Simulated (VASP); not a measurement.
# LaB6 (Pm-3m) in VASP: notebook

Runs on LaB6. Level: PBE. Tasks: single point.

Program: VASP 6.6.1. These are calculated values, not measurements. Logs are shortened: lines on timing, memory, paths and dates and some standing lists are left out, and cuts for length are marked.

## (1) The cell of the first run

It takes space group Pm-3m (No. 221, cubic). The conventional cell has a = 4.239 Å, b = 4.239 Å, c = 4.239 Å, α = 90.00°, β = 90.00°, γ = 90.00°. La (site symmetry m-3m) has 24 B at 3.11 Å and 6 La at 4.24 Å within 4.3 Å. B (site symmetry 4mm) has 5 B at 1.67 to 1.81 Å within 2.2 Å.

## (2) Single point, PBE

The input, INCAR:

```
SYSTEM = LaB6
ALGO = Normal
EDIFF = 1E-6
ENCUT = 500
GGA = PE
GGA_COMPAT = .FALSE.
ISIF = 2
ISMEAR = 0
LASPH = .TRUE.
LCHARG = .TRUE.
LELF = .TRUE.
LMAXMIX = 6
LREAL = .FALSE.
LVHAR = .TRUE.
LWAVE = .FALSE.
NBANDS = 24
NELM = 200
PREC = Accurate
SIGMA = 0.1
```

The input, KPOINTS:

```
k-points
0
G
  7 7 7
  0 0 0
```

The input, POSCAR:

```
LaB6
1.0
    4.2385305028      0.0000000000      0.0000000000
    0.0000000000      4.2385305028      0.0000000000
    0.0000000000      0.0000000000      4.2385305028
La B
1 6
Direct
    0.0000000000      0.0000000000      0.0000000000
    0.1975000000      0.5000000000      0.5000000000
    0.5000000000      0.1975000000      0.5000000000
    0.8025000000      0.5000000000      0.5000000000
    0.5000000000      0.8025000000      0.5000000000
    0.5000000000      0.5000000000      0.1975000000
    0.5000000000      0.5000000000      0.8025000000
```

Potentials or basis: VASP PAW PBE potentials, release 64 (La, B).

Command:

```console
cat potpaw_PBE.64/La/POTCAR potpaw_PBE.64/B/POTCAR > POTCAR
mpirun -np 1 vasp_std > vasp.out
```

OUTCAR:

```text
SYSTEM = LaB6
   EDIFF = 1E-6
   ENCUT = 500
   GGA = PE
   ISIF = 2
   ISMEAR = 0
   LASPH = .TRUE.
   LREAL = .FALSE.
   NELM = 200
   PREC = Accurate

 ion  position               nearest neighbor table
   1  0.000  0.000  0.000-
   2  0.197  0.500  0.500-   4 1.67   3 1.81   5 1.81   6 1.81   7 1.81
   3  0.500  0.197  0.500-   5 1.67   4 1.81   2 1.81   6 1.81   7 1.81
   4  0.803  0.500  0.500-   2 1.67   3 1.81   5 1.81   6 1.81   7 1.81
   5  0.500  0.803  0.500-   3 1.67   2 1.81   4 1.81   6 1.81   7 1.81
   6  0.500  0.500  0.197-   7 1.67   3 1.81   4 1.81   5 1.81   2 1.81
   7  0.500  0.500  0.803-   6 1.67   3 1.81   4 1.81   5 1.81   2 1.81

  LATTYP: Found a simple cubic cell.
 ALAT       =     4.2385305028

  Lattice vectors:

 A1 = (   4.2385305028,   0.0000000000,   0.0000000000)
 A2 = (   0.0000000000,   4.2385305028,   0.0000000000)
 A3 = (   0.0000000000,   0.0000000000,   4.2385305028)

Analysis of symmetry for initial positions (statically):
=====================================================================
 Subroutine PRICEL returns:
 Original cell was already a primitive cell.

 Routine SETGRP: Setting up the symmetry group for a
 simple cubic supercell.

 Subroutine GETGRP returns: Found 48 space group operations
 (whereof 48 operations were pure point group operations)
 out of a pool of 48 trial point group operations.

The static configuration has the point symmetry O_h .

Analysis of symmetry for dynamics (positions and initial velocities):
=====================================================================
 Subroutine PRICEL returns:
 Original cell was already a primitive cell.

 Routine SETGRP: Setting up the symmetry group for a
 simple cubic supercell.

 Subroutine GETGRP returns: Found 48 space group operations
 (whereof 48 operations were pure point group operations)
 out of a pool of 48 trial point group operations.

The dynamic configuration has the point symmetry O_h .

 Subroutine INISYM returns: Found 48 space group operations
 (whereof 48 operations are pure point group operations),
 and found     1 'primitive' translations

----------------------------------------------------------------------------------------

                                     Primitive cell

  volume of cell :      76.1458

  direct lattice vectors                    reciprocal lattice vectors
     4.238530503  0.000000000  0.000000000     0.235930825  0.000000000  0.000000000
     0.000000000  4.238530503  0.000000000     0.000000000  0.235930825  0.000000000
     0.000000000  0.000000000  4.238530503     0.000000000  0.000000000  0.235930825

  length of vectors
     4.238530503  4.238530503  4.238530503     0.235930825  0.235930825  0.235930825

  position of ions in fractional coordinates (direct lattice)
     0.000000000  0.000000000  0.000000000
     0.197500000  0.500000000  0.500000000
     0.500000000  0.197500000  0.500000000
     0.802500000  0.500000000  0.500000000
     0.500000000  0.802500000  0.500000000
     0.500000000  0.500000000  0.197500000
     0.500000000  0.500000000  0.802500000

  ion indices of the primitive-cell ions
   primitive index   ion index
                 1           1
                 2           2
                 3           3
                 4           4
                 5           5
                 6           6
                 7           7

----------------------------------------------------------------------------------------

 KPOINTS: k-points

Automatic generation of k-mesh.
 Grid dimensions read from file:
 generate k-points for:    7    7    7

 Generating k-lattice:

  Cartesian coordinates                     Fractional coordinates (reciprocal lattice)
     0.033704404  0.000000000  0.000000000     0.142857143  0.000000000  0.000000000
     0.000000000  0.033704404  0.000000000     0.000000000  0.142857143  0.000000000
     0.000000000  0.000000000  0.033704404     0.000000000  0.000000000  0.142857143

  Length of vectors
     0.033704404  0.033704404  0.033704404

  Shift w.r.t. Gamma in fractional coordinates (k-lattice)
     0.000000000  0.000000000  0.000000000

 Subroutine IBZKPT returns following result:
 ===========================================

 Found     20 irreducible k-points:

 Following reciprocal coordinates:
            Coordinates               Weight
  0.000000  0.000000  0.000000      1.000000
  0.142857  0.000000  0.000000      6.000000
  0.285714  0.000000  0.000000      6.000000
  0.428571  0.000000  0.000000      6.000000
  0.142857  0.142857  0.000000     12.000000
  0.285714  0.142857  0.000000     24.000000
[... 12 lines left out ...]
  0.428571  0.428571  0.285714     24.000000
  0.428571  0.428571  0.428571      8.000000
   k-points           NKPTS =     20   k-points in BZ     NKDIM =     20   number of bands    NBANDS=     24
   number of dos      NEDOS =    301   number of ions     NIONS =      7
   total plane-waves  NPLWV =  32768
   dimension x,y,z NGX =    32 NGY =   32 NGZ =   32
   dimension x,y,z NGXF=    64 NGYF=   64 NGZF=   64
   ions per type =               1   6
   NGX,Y,Z   is equivalent  to a cutoff of  12.55, 12.55, 12.55 a.u.
   NGXF,Y,Z  is equivalent  to a cutoff of  25.10, 25.10, 25.10 a.u.
 SYSTEM =  LaB6
   PREC   = accura    normal or accurate (medium, high low for compatibility)
   ISTART =      0    job   : 0-new  1-cont  2-samecut
   ICHARG =      2    charge: 1-file 2-atom 10-const
   ISPIN  =      1    spin polarized calculation?
   LNONCOLLINEAR =      F non collinear calculations
   LSORBIT =      F    spin-orbit coupling
   LASPH  =      T    aspherical Exc in radial PAW
   ENCUT  =  500.0 eV  36.75 Ry    6.06 a.u.   7.73  7.73  7.73*2*pi/ulx,y,z
   NELM   =    200;   NELMIN=  2; NELMDL= -5     # of ELM steps
   EDIFF  = 0.1E-05   stopping-criterion for ELM
   LREAL  =      F    real-space projection
   EDIFFG = 0.1E-04   stopping-criterion for IOM
   NSW    =      0    number of steps for IOM
   IBRION =     -1    ionic relax: 0-MD 1-quasi-New 2-CG
   NFREE  =      0    steps in history (QN), initial steepest desc. (CG)
   ISIF   =      2    stress and relaxation
   ISYM   =      2    0-nonsym 1-usesym 2-fastsym
   POTIM  = 0.5000    time-step for ionic-motion
   TEBEG  =    0.0;   TEEND  =   0.0 temperature during run
   PSTRESS=    0.0 pullay stress
   NELECT =      29.0000    total number of electrons
   NUPDOWN=      -1.0000    fix difference up-down
   EMIN   =  10.00;   EMAX   =-10.00  energy-range for DOS
   EFERMI =   0.00;   METHOD = LEGACY
   ISMEAR =     0;   SIGMA  =   0.10  broadening in eV -4-tet -1-fermi 0-gaus
   EFERMI_NEDOS =   21; number of points for ismear=-14 and -15
   IALGO  =     38    algorithm
   IMIX   =      4    mixing-type and parameters
     AMIX     =   0.40;   BMIX     =  1.00
     AMIX_MAG =   1.60;   BMIX_MAG =  1.00
  volume/ion in A,a.u.               =      10.88        73.41
  Fermi-wavevector in a.u.,A,eV,Ry     =   1.186658  2.242458 19.159137  1.408157
  Thomas-Fermi vector in A             =   2.322826
   LORBIT       =      0    0 simple, 1 ext, 2 COOP (PROOUT), +10 PAW based schemes
   GGA     = PE    functional components
   LHFCALC =     F    Hartree Fock is set to
   AEXX    =    0.0000 exact exchange contribution
   IVDW    =     0    specifies the selected vdW correction
   LEPSILON=     F    determine dielectric tensor
   LRPA    =     F    only Hartree local field effects (RPA)
 non-spin polarized calculation
 Gauss-broadening in eV      SIGMA  =   0.10
  energy-cutoff  :      500.00
  volume of cell :       76.15
 maximum number of plane-waves:      1949
 NGX is ok and might be reduce to    32

 number of electron      28.9999999 magnetization

 Free energy of the ion-electron system (eV)
  ---------------------------------------------------
  ext. energy  EPLUGINS =         0.00000000
  ---------------------------------------------------
  free energy    TOTEN  =       -48.86927894 eV

  energy without entropy =      -48.85808022  energy(sigma->0) =      -48.86367958

 E-fermi :   8.0407     XC(G=0): -11.0078

 val. band max:        8.0362667967   @ k =   0.2857   0.2857   0.0000
 cond. band min:       8.0814422361   @ k =   0.4286   0.2857   0.1429
 fundamental gap:      0.0451754394
 Fermi energy:         8.0406937814

 k-point     1 :       0.0000    0.0000    0.0000
  band No.  band energies     occupation
      1     -25.2116      2.00000
      2      -8.9063      2.00000
      3      -8.9063      2.00000
      4      -8.9063      2.00000
      5      -6.9693      2.00000
      6       0.4365      2.00000
[... 16 lines left out ...]
     23       9.8220      0.00000
     24      10.8725      0.00000

 k-point     2 :       0.1429    0.0000    0.0000
  band No.  band energies     occupation
      1     -25.2082      2.00000
      2      -9.0360      2.00000
      3      -8.8950      2.00000
      4      -8.8950      2.00000
      5      -6.8127      2.00000
      6      -0.5981      2.00000
[... 16 lines left out ...]
     23       9.9818      0.00000
     24      10.8349      0.00000

 k-point     3 :       0.2857    0.0000    0.0000
  band No.  band energies     occupation
      1     -25.2006      2.00000
      2      -9.2834      2.00000
      3      -8.8691      2.00000
      4      -8.8691      2.00000
      5      -6.4807      2.00000
      6      -1.6354      2.00000
[... 16 lines left out ...]
     23      10.2523      0.00000
     24      10.2523      0.00000
[... 406 lines left out ...]
 k-point    19 :       0.4286    0.4286    0.2857
  band No.  band energies     occupation
      1     -25.1675      2.00000
      2      -9.1758      2.00000
      3      -9.1624      2.00000
      4      -9.0144      2.00000
      5      -6.2069      2.00000
      6      -1.5334      2.00000
[... 16 lines left out ...]
     23      11.3580      0.00000
     24      11.5222      0.00000

 k-point    20 :       0.4286    0.4286    0.4286
  band No.  band energies     occupation
      1     -25.1618      2.00000
      2      -9.1364      2.00000
      3      -9.1250      2.00000
      4      -9.1250      2.00000
      5      -6.1059      2.00000
      6      -1.6767      2.00000
[... 16 lines left out ...]
     23      11.7674      0.00000
     24      11.8981      0.00000

------------------------ aborting loop because EDIFF is reached ----------------------------------------

  FORCE on cell =-STRESS in cart. coord.  units (eV):
  Direction    XX          YY          ZZ          XY          YZ          ZX
  --------------------------------------------------------------------------------------
  -------------------------------------------------------------------------------------
  Total       -4.6544756     -4.6544756     -4.6544756      0.0000000      0.0000000     -0.0000000
  in kB      -97.9344296    -97.9344296    -97.9344296      0.0000000      0.0000000     -0.0000000
  external PRESSURE =     -97.9344296 kB  Pullay stress =       0.0000000 kB

 VOLUME and BASIS-vectors are now :
 -----------------------------------------------------------------------------
  energy-cutoff  :      500.00
  volume of cell :       76.15
      direct lattice vectors                 reciprocal lattice vectors
     4.238530503  0.000000000  0.000000000     0.235930825  0.000000000  0.000000000
     0.000000000  4.238530503  0.000000000     0.000000000  0.235930825  0.000000000
     0.000000000  0.000000000  4.238530503     0.000000000  0.000000000  0.235930825

 POSITION                                       TOTAL-FORCE (eV/Angst)
 -----------------------------------------------------------------------------------
      0.00000      0.00000      0.00000        -0.000000      0.000000      0.000000
      0.83711      2.11927      2.11927         0.697569      0.000000      0.000000
      2.11927      0.83711      2.11927        -0.000000      0.697569      0.000000
      3.40142      2.11927      2.11927        -0.697569      0.000000     -0.000000
      2.11927      3.40142      2.11927         0.000000     -0.697569     -0.000000
      2.11927      2.11927      0.83711        -0.000000      0.000000      0.697569
      2.11927      2.11927      3.40142         0.000000      0.000000     -0.697569
 -----------------------------------------------------------------------------------
    total drift:                               -0.000000     -0.000000      0.000000

  FREE ENERGIE OF THE ION-ELECTRON SYSTEM (eV)
  ---------------------------------------------------
  free  energy   TOTEN  =       -48.8692789421 eV

  energy  without entropy=      -48.8580802175  energy(sigma->0) =      -48.86367958
```

It took 32 s on 1 thread of Intel Xeon 8481C, shared host; peak memory 0.19 GiB.

Results:

- Free energy: -48.8693 eV
- Pressure: -9.8 GPa
- Largest force: 0.698 eV/Å
- Band gap on the k mesh: zero (an odd number of electrons rules out a gap without spin polarisation)

Forces in eV/Å, atoms in the order of the input:
```
La   0.000  0.000  0.000
B    0.698  0.000  0.000
B    0.000  0.698  0.000
B   -0.698  0.000  0.000
B    0.000 -0.698  0.000
B    0.000  0.000  0.698
B    0.000  0.000 -0.698
```

Levels at points of the mesh, in eV from the Fermi level:
| k point | band 10 | band 11 | band 12 | band 13 | band 14 | band 15 | band 16 | band 17 | band 18 | band 19 |
| --- | --- | --- | --- | --- | --- | --- | --- | --- | --- | --- |
| (0.00, 0.00, 0.00) | -6.94 | -6.94 | -1.71 | -1.71 | -1.71 | 0.15 | 0.15 | 0.15 | 1.35 | 1.35 |

Caveat: the cell stands under tension; spin-orbit coupling is left out, which moves the levels of the heavy elements; an odd number of electrons without spin polarisation forces a metal; a magnetic or distorted state may lie lower.

## (3) Single point, PBE

This run uses another cell than the first one, of 10.06 Å³/atom.

The input, INCAR:

```
SYSTEM = LaB6
  ALGO = Normal
  EDIFF = 1E-6
  ENCUT = 500
  GGA = PE
  GGA_COMPAT = .FALSE.
  ISIF = 2
  ISMEAR = 0
  LASPH = .TRUE.
  LCHARG = .FALSE.
  LMAXMIX = 6
  LREAL = .FALSE.
  LWAVE = .FALSE.
  NBANDS = 24
  NELM = 200
  PREC = Accurate
  SIGMA = 0.1
```

KPOINTS is that of step 2.

Edit POSCAR of step 2 so:

```diff
@@ -2,5 +2,5 @@
 1.0
-    4.2385305028      0.0000000000      0.0000000000
-    0.0000000000      4.2385305028      0.0000000000
-    0.0000000000      0.0000000000      4.2385305028
+    4.1290998305      0.0000000000      0.0000000000
+    0.0000000000      4.1290998305      0.0000000000
+    0.0000000000      0.0000000000      4.1290998305
 La B
```

Potentials or basis: VASP PAW PBE potentials, release 64 (La, B).

Command:

```console
cat potpaw_PBE.64/La/POTCAR potpaw_PBE.64/B/POTCAR > POTCAR
mpirun -np 1 vasp_std > vasp.out
```

OUTCAR:

```text
SYSTEM = LaB6
   EDIFF = 1E-6
   ENCUT = 500
   GGA = PE
   ISIF = 2
   ISMEAR = 0
   LASPH = .TRUE.
   LREAL = .FALSE.
   NELM = 200
   PREC = Accurate

 ion  position               nearest neighbor table
   1  0.000  0.000  0.000-
   2  0.197  0.500  0.500-   4 1.63   3 1.77   5 1.77   6 1.77   7 1.77
   3  0.500  0.197  0.500-   5 1.63   4 1.77   2 1.77   6 1.77   7 1.77
   4  0.803  0.500  0.500-   2 1.63   3 1.77   5 1.77   6 1.77   7 1.77
   5  0.500  0.803  0.500-   3 1.63   2 1.77   4 1.77   6 1.77   7 1.77
   6  0.500  0.500  0.197-   7 1.63   3 1.77   4 1.77   5 1.77   2 1.77
   7  0.500  0.500  0.803-   6 1.63   3 1.77   4 1.77   5 1.77   2 1.77

  LATTYP: Found a simple cubic cell.
 ALAT       =     4.1290998305

  Lattice vectors:

 A1 = (   4.1290998305,   0.0000000000,   0.0000000000)
 A2 = (   0.0000000000,   4.1290998305,   0.0000000000)
 A3 = (   0.0000000000,   0.0000000000,   4.1290998305)

Analysis of symmetry for initial positions (statically):
=====================================================================
 Subroutine PRICEL returns:
 Original cell was already a primitive cell.

[... 180 lines left out ...]
 Fermi energy:         8.7538861424

 k-point     1 :       0.0000    0.0000    0.0000
  band No.  band energies     occupation
      1     -24.2423      2.00000
      2      -7.9890      2.00000
      3      -7.9890      2.00000
      4      -7.9890      2.00000
      5      -6.7835      2.00000
      6       0.7985      2.00000
[... 529 lines left out ...]
     23      12.8758      0.00000
     24      13.0765      0.00000

------------------------ aborting loop because EDIFF is reached ----------------------------------------

  FORCE on cell =-STRESS in cart. coord.  units (eV):
  Direction    XX          YY          ZZ          XY          YZ          ZX
  --------------------------------------------------------------------------------------
  -------------------------------------------------------------------------------------
  Total        1.3321693      1.3321693      1.3321693      0.0000000      0.0000000     -0.0000000
  in kB       30.3182298     30.3182298     30.3182298      0.0000000      0.0000000     -0.0000000
  external PRESSURE =      30.3182298 kB  Pullay stress =       0.0000000 kB

 VOLUME and BASIS-vectors are now :
 -----------------------------------------------------------------------------
  energy-cutoff  :      500.00
  volume of cell :       70.40
      direct lattice vectors                 reciprocal lattice vectors
     4.129099831  0.000000000  0.000000000     0.242183537  0.000000000  0.000000000
     0.000000000  4.129099831  0.000000000     0.000000000  0.242183537  0.000000000
     0.000000000  0.000000000  4.129099831     0.000000000  0.000000000  0.242183537

 POSITION                                       TOTAL-FORCE (eV/Angst)
 -----------------------------------------------------------------------------------
      0.00000      0.00000      0.00000        -0.000000      0.000000     -0.000000
      0.81550      2.06455      2.06455         0.528889      0.000000     -0.000000
      2.06455      0.81550      2.06455        -0.000000      0.528889     -0.000000
      3.31360      2.06455      2.06455        -0.528889     -0.000000     -0.000000
      2.06455      3.31360      2.06455        -0.000000     -0.528889     -0.000000
      2.06455      2.06455      0.81550        -0.000000      0.000000      0.528889
      2.06455      2.06455      3.31360        -0.000000     -0.000000     -0.528889
 -----------------------------------------------------------------------------------
    total drift:                                0.000000      0.000000     -0.000000

  FREE ENERGIE OF THE ION-ELECTRON SYSTEM (eV)
  ---------------------------------------------------
  free  energy   TOTEN  =       -49.0026139135 eV

  energy  without entropy=      -48.9919331026  energy(sigma->0) =      -48.99727351
```

stdout:

```text
POSCAR found type information on POSCAR LaB
 POSCAR found :  2 types and       7 ions
 scaLAPACK will be used
 LDA part: xc-table for (Slater+PW92), standard interpolation
 POSCAR, INCAR and KPOINTS ok, starting setup
 FFT: planning ... GRIDC
 FFT: planning ... GRID_SOFT
 FFT: planning ... GRID
 WAVECAR not read
 entering main loop
```

It took 48 s on 1 thread of Intel Xeon 8481C, shared host; peak memory 0.19 GiB.

Results:

```
Free energy            : -49.0026 eV
Pressure               : 3.0 GPa
Largest force          : 0.529 eV/Å
Band gap on the k mesh : zero (an odd number of electrons rules out a gap without spin polarisation)
```

Forces in eV/Å, atoms in the order of the input:
```
La   0.000  0.000  0.000
B    0.529  0.000  0.000
B    0.000  0.529  0.000
B   -0.529  0.000  0.000
B    0.000 -0.529  0.000
B    0.000  0.000  0.529
B    0.000  0.000 -0.529
```

Levels at points of the mesh, in eV from the Fermi level:
```
           k point  band 12  band 13  band 14  band 15  band 16  band 17
(0.00, 0.00, 0.00)    -1.80    -1.80    -1.80     0.16     0.16     0.16
```

Caveat: the cell stands under pressure; spin-orbit coupling is left out, which moves the levels of the heavy elements; an odd number of electrons without spin polarisation forces a metal; a magnetic or distorted state may lie lower.

The gap in the log of VASP goes by the Fermi energy; the results here count the filled bands.